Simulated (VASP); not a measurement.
# Cu (Fm-3m) in VASP: single point with PBE

Aim: the single point of Cu with PBE.

Program: VASP 6.6.1. These are calculated values, not measurements. Logs are shortened: lines on timing, memory, paths and dates and some standing lists are left out, and cuts for length are marked.

## (1) The cell of the first run

It takes space group Fm-3m (No. 225, cubic). Conventional cell: a = 3.629 Å, b = 3.629 Å, c = 3.629 Å, α = 90.00°, β = 90.00°, γ = 90.00°. Within 3.4 Å of Cu (site symmetry m-3m) lie 12 Cu at 2.57 Å.

## (2) Single point, PBE

Input file INCAR:

```
SYSTEM = Cu
ALGO     = Normal         ! electronic algorithm
EDIFF    = 1E-6           ! SCF threshold, eV
ENCUT    = 600            ! plane-wave cutoff, eV
GGA      = PE             ! functional
GGA_COMPAT= .False.      
ISIF     = 2              ! what is computed and relaxed
ISMEAR   = 0              ! smearing method
LASPH    = .True.         ! aspherical terms in the spheres
LCHARG   = .True.         ! write CHGCAR
LELF     = .True.         ! ELF
LREAL    = .False.        ! projectors in reciprocal space
LVHAR    = .True.       
LWAVE    = .False.        ! write WAVECAR
NBANDS   = 12             ! bands
NELM     = 120            ! most SCF steps
PREC     = Accurate       ! precision mode
SIGMA    = 0.1            ! smearing width, eV
```

Input file KPOINTS:

```
k-points
0
Gamma
  20 20 20
  0 0 0
```

Input file POSCAR:

```
Cu
1.0
    0.0000000000      1.8143713204      1.8143713204
    1.8143713204      0.0000000000      1.8143713204
    1.8143713204      1.8143713204      0.0000000000
Cu
1
Direct
    0.0000000000      0.0000000000      0.0000000000
```

Potentials or basis: VASP PAW PBE potentials, release 64 (Cu).

Command:

```
$ cat potpaw_PBE.64/Cu/POTCAR > POTCAR
$ mpirun -np 1 vasp_std > vasp.out
```

OUTCAR:

```text
SYSTEM = Cu
   EDIFF = 1E-6
   ENCUT = 600
   GGA = PE
   ISIF = 2
   ISMEAR = 0
   LASPH = .True.
   LREAL = .False.
   NELM = 120
   PREC = Accurate

 ion  position               nearest neighbor table
   1  0.000  0.000  0.000-

  LATTYP: Found a face centered cubic cell.
 ALAT       =     3.6287426408

  Lattice vectors:

 A1 = (   0.0000000000,   1.8143713204,   1.8143713204)
 A2 = (   1.8143713204,   0.0000000000,   1.8143713204)
 A3 = (   1.8143713204,   1.8143713204,   0.0000000000)

Analysis of symmetry for initial positions (statically):
=====================================================================
 Subroutine PRICEL returns:
 Original cell was already a primitive cell.

 Routine SETGRP: Setting up the symmetry group for a
 face centered cubic supercell.

 Subroutine GETGRP returns: Found 48 space group operations
 (whereof 48 operations were pure point group operations)
 out of a pool of 48 trial point group operations.

The static configuration has the point symmetry O_h .

Analysis of symmetry for dynamics (positions and initial velocities):
=====================================================================
 Subroutine PRICEL returns:
 Original cell was already a primitive cell.

 Routine SETGRP: Setting up the symmetry group for a
 face centered cubic supercell.

 Subroutine GETGRP returns: Found 48 space group operations
 (whereof 48 operations were pure point group operations)
 out of a pool of 48 trial point group operations.

The dynamic configuration has the point symmetry O_h .

 Subroutine INISYM returns: Found 48 space group operations
 (whereof 48 operations are pure point group operations),
 and found     1 'primitive' translations

----------------------------------------------------------------------------------------

                                     Primitive cell

  volume of cell :      11.9456

  direct lattice vectors                    reciprocal lattice vectors
     0.000000000  1.814371320  1.814371320    -0.275577548  0.275577548  0.275577548
     1.814371320  0.000000000  1.814371320     0.275577548 -0.275577548  0.275577548
     1.814371320  1.814371320  0.000000000     0.275577548  0.275577548 -0.275577548

  length of vectors
     2.565908528  2.565908528  2.565908528     0.477314315  0.477314315  0.477314315

  position of ions in fractional coordinates (direct lattice)
     0.000000000  0.000000000  0.000000000

  ion indices of the primitive-cell ions
   primitive index   ion index
                 1           1

----------------------------------------------------------------------------------------

 KPOINTS: k-points

Automatic generation of k-mesh.
 Grid dimensions read from file:
 generate k-points for:   20   20   20

 Generating k-lattice:

  Cartesian coordinates                     Fractional coordinates (reciprocal lattice)
    -0.013778877  0.013778877  0.013778877     0.050000000  0.000000000  0.000000000
     0.013778877 -0.013778877  0.013778877     0.000000000  0.050000000  0.000000000
     0.013778877  0.013778877 -0.013778877     0.000000000  0.000000000  0.050000000

  Length of vectors
     0.023865716  0.023865716  0.023865716

  Shift w.r.t. Gamma in fractional coordinates (k-lattice)
     0.000000000  0.000000000  0.000000000

 Subroutine IBZKPT returns following result:
 ===========================================

 Found    256 irreducible k-points:

 Following reciprocal coordinates:
            Coordinates               Weight
  0.000000  0.000000  0.000000      1.000000
  0.050000  0.000000  0.000000      8.000000
  0.100000  0.000000  0.000000      8.000000
  0.150000  0.000000  0.000000      8.000000
  0.200000  0.000000  0.000000      8.000000
  0.250000  0.000000  0.000000      8.000000
[... 16 lines left out ...]
 -0.400000  0.050000  0.000000     24.000000
 -0.350000  0.050000  0.000000     24.000000
 [... further k-points ...]
   k-points           NKPTS =    256   k-points in BZ     NKDIM =    256   number of bands    NBANDS=     12
   number of dos      NEDOS =    301   number of ions     NIONS =      1
   total plane-waves  NPLWV =   8000
   dimension x,y,z NGX =    20 NGY =   20 NGZ =   20
   dimension x,y,z NGXF=    40 NGYF=   40 NGZF=   40
   ions per type =               1
   NGX,Y,Z   is equivalent  to a cutoff of  12.96, 12.96, 12.96 a.u.
   NGXF,Y,Z  is equivalent  to a cutoff of  25.92, 25.92, 25.92 a.u.
 SYSTEM =  Cu
   PREC   = accura    normal or accurate (medium, high low for compatibility)
   ISTART =      0    job   : 0-new  1-cont  2-samecut
   ICHARG =      2    charge: 1-file 2-atom 10-const
   ISPIN  =      1    spin polarized calculation?
   LNONCOLLINEAR =      F non collinear calculations
   LSORBIT =      F    spin-orbit coupling
   LASPH  =      T    aspherical Exc in radial PAW
   ENCUT  =  600.0 eV  44.10 Ry    6.64 a.u.   5.12  5.12  5.12*2*pi/ulx,y,z
   NELM   =    120;   NELMIN=  2; NELMDL= -5     # of ELM steps
   EDIFF  = 0.1E-05   stopping-criterion for ELM
   LREAL  =      F    real-space projection
   EDIFFG = 0.1E-04   stopping-criterion for IOM
   NSW    =      0    number of steps for IOM
   IBRION =     -1    ionic relax: 0-MD 1-quasi-New 2-CG
   NFREE  =      0    steps in history (QN), initial steepest desc. (CG)
   ISIF   =      2    stress and relaxation
   ISYM   =      2    0-nonsym 1-usesym 2-fastsym
   POTIM  = 0.5000    time-step for ionic-motion
   TEBEG  =    0.0;   TEEND  =   0.0 temperature during run
   PSTRESS=    0.0 pullay stress
   NELECT =      11.0000    total number of electrons
   NUPDOWN=      -1.0000    fix difference up-down
   EMIN   =  10.00;   EMAX   =-10.00  energy-range for DOS
   EFERMI =   0.00;   METHOD = LEGACY
   ISMEAR =     0;   SIGMA  =   0.10  broadening in eV -4-tet -1-fermi 0-gaus
   EFERMI_NEDOS =   21; number of points for ismear=-14 and -15
   IALGO  =     38    algorithm
   IMIX   =      4    mixing-type and parameters
     AMIX     =   0.40;   BMIX     =  1.00
     AMIX_MAG =   1.60;   BMIX_MAG =  1.00
  volume/ion in A,a.u.               =      11.95        80.61
  Fermi-wavevector in a.u.,A,eV,Ry     =   1.592708  3.009782 34.514164  2.536719
  Thomas-Fermi vector in A             =   2.691051
   LORBIT       =      0    0 simple, 1 ext, 2 COOP (PROOUT), +10 PAW based schemes
   GGA     = PE    functional components
   LHFCALC =     F    Hartree Fock is set to
   AEXX    =    0.0000 exact exchange contribution
   IVDW    =     0    specifies the selected vdW correction
   LEPSILON=     F    determine dielectric tensor
   LRPA    =     F    only Hartree local field effects (RPA)
 non-spin polarized calculation
 Gauss-broadening in eV      SIGMA  =   0.10
  energy-cutoff  :      600.00
  volume of cell :       11.95
 maximum number of plane-waves:       415
   NGX = 11   NGY = 11   NGZ = 11

 number of electron      10.9999998 magnetization

 Free energy of the ion-electron system (eV)
  ---------------------------------------------------
  ext. energy  EPLUGINS =         0.00000000
  ---------------------------------------------------
  free energy    TOTEN  =        -3.72938202 eV

  energy without entropy =       -3.72804985  energy(sigma->0) =       -3.72871594

 E-fermi :   7.4187     XC(G=0): -12.6598

 val. band max:        7.4002396192   @ k =   0.5000   0.2500   0.1000
 cond. band min:       7.4660631746   @ k =   0.5000   0.3500   0.1500
 fundamental gap:      0.0658235554
 Fermi energy:         7.4187263923

 k-point     1 :       0.0000    0.0000    0.0000
  band No.  band energies     occupation
      1      -1.8196      2.00000
      2       4.4544      2.00000
      3       4.4544      2.00000
      4       4.4544      2.00000
      5       5.2620      2.00000
      6       5.2620      2.00000
      7      29.9479      0.00000
      8      32.5043      0.00000
      9      32.5043      0.00000
     10      32.5043      0.00000
     11      34.9877      0.00000
     12      34.9877      0.00000

 k-point     2 :       0.0500    0.0000    0.0000
  band No.  band energies     occupation
      1      -1.7291      2.00000
      2       4.4353      2.00000
      3       4.4715      2.00000
      4       4.4715      2.00000
      5       5.2552      2.00000
      6       5.2552      2.00000
      7      29.4415      0.00000
      8      31.2916      0.00000
      9      32.1989      0.00000
     10      32.1989      0.00000
     11      35.4229      0.00000
     12      35.4229      0.00000

 k-point     3 :       0.1000    0.0000    0.0000
  band No.  band energies     occupation
      1      -1.4601      2.00000
      2       4.3823      2.00000
      3       4.5175      2.00000
      4       4.5175      2.00000
      5       5.2398      2.00000
      6       5.2398      2.00000
      7      27.3973      0.00000
      8      30.6665      0.00000
      9      31.6078      0.00000
     10      31.6078      0.00000
     11      36.3738      0.00000
     12      36.3738      0.00000

 k-point     4 :       0.1500    0.0000    0.0000
  band No.  band energies     occupation
      1      -1.0206      2.00000
      2       4.3087      2.00000
      3       4.5742      2.00000
      4       4.5742      2.00000
      5       5.2328      2.00000
      6       5.2328      2.00000
      7      24.8356      0.00000
      8      30.4381      0.00000
      9      31.0167      0.00000
     10      31.0167      0.00000
     11      36.8555      0.00000
     12      37.3014      0.00000

 k-point     5 :       0.2000    0.0000    0.0000
  band No.  band energies     occupation
      1      -0.4270      2.00000
      2       4.2376      2.00000
      3       4.6117      2.00000
      4       4.6117      2.00000
      5       5.2613      2.00000
      6       5.2613      2.00000
      7      22.2705      0.00000
      8      30.1694      0.00000
      9      30.5050      0.00000
     10      30.5050      0.00000
     11      36.8208      0.00000
     12      36.9210      0.00000
[... 228 lines left out ...]
      1       2.4770      2.00000
      2       4.3915      2.00000
      3       4.4521      2.00000
      4       5.4870      2.00000
      5       5.8224      2.00000
      6       6.8248      2.00000
      7      11.2492      0.00000
      8      27.6742      0.00000
      9      28.5947      0.00000
     10      28.8150      0.00000
     11      33.2008      0.00000
     12      33.4266      0.00000

 k-point    22 :      -0.4500    0.0500    0.0000
  band No.  band energies     occupation
      1       2.4603      2.00000
      2       4.3993      2.00000
      3       4.4526      2.00000
      4       5.4701      2.00000
      5       5.7863      2.00000
      6       6.6982      2.00000
      7      11.4847      0.00000
      8      27.3752      0.00000
      9      28.8522      0.00000
     10      29.0800      0.00000
     11      32.8312      0.00000
     12      33.6686      0.00000

 k-point    23 :      -0.4000    0.0500    0.0000
  band No.  band energies     occupation
      1       2.3203      2.00000
      2       4.4309      2.00000
      3       4.4762      2.00000
      4       5.1746      2.00000
      5       5.6990      2.00000
      6       6.1659      2.00000
      7      12.8178      0.00000
      8      27.1742      0.00000
      9      29.0995      0.00000
     10      29.7104      0.00000
     11      32.6616      0.00000
     12      34.0319      0.00000

 k-point    24 :      -0.3500    0.0500    0.0000
  band No.  band energies     occupation
      1       1.9711      2.00000
      2       4.4804      2.00000
      3       4.5195      2.00000
      4       4.6554      2.00000
      5       5.5723      2.00000
      6       5.8513      2.00000
      7      14.6595      0.00000
      8      27.1079      0.00000
      9      29.5042      0.00000
     10      30.4189      0.00000
     11      32.7482      0.00000
     12      34.4706      0.00000

 [... further k-points ...]

------------------------ aborting loop because EDIFF is reached ----------------------------------------

  FORCE on cell =-STRESS in cart. coord.  units (eV):
  Direction    XX          YY          ZZ          XY          YZ          ZX
  --------------------------------------------------------------------------------------
  -------------------------------------------------------------------------------------
  Total        0.0560384      0.0560384      0.0560384      0.0000000      0.0000000      0.0000000
  in kB        7.5160126      7.5160126      7.5160126      0.0000000      0.0000000      0.0000000
  external PRESSURE =       7.5160126 kB  Pullay stress =       0.0000000 kB

 VOLUME and BASIS-vectors are now :
 -----------------------------------------------------------------------------
  energy-cutoff  :      600.00
  volume of cell :       11.95
      direct lattice vectors                 reciprocal lattice vectors
     0.000000000  1.814371320  1.814371320    -0.275577548  0.275577548  0.275577548
     1.814371320  0.000000000  1.814371320     0.275577548 -0.275577548  0.275577548
     1.814371320  1.814371320  0.000000000     0.275577548  0.275577548 -0.275577548

 POSITION                                       TOTAL-FORCE (eV/Angst)
 -----------------------------------------------------------------------------------
      0.00000      0.00000      0.00000        -0.000000     -0.000000      0.000000
 -----------------------------------------------------------------------------------
    total drift:                                0.000000      0.000000      0.000000

  FREE ENERGIE OF THE ION-ELECTRON SYSTEM (eV)
  ---------------------------------------------------
  free  energy   TOTEN  =        -3.7293820231 eV

  energy  without entropy=       -3.7280498503  energy(sigma->0) =       -3.72871594
```

Wall time 21 s (1 thread of Intel Xeon 8481C, shared host); peak memory 0.16 GiB.

What came out:

```yaml
Free_energy: -3.7294 eV
Pressure: 0.8 GPa
Band_gap_on_the_k_mesh: zero (an odd number of electrons rules out a gap without spin polarisation)
```

The gap in the log of VASP goes by the Fermi energy; the results here count the filled bands.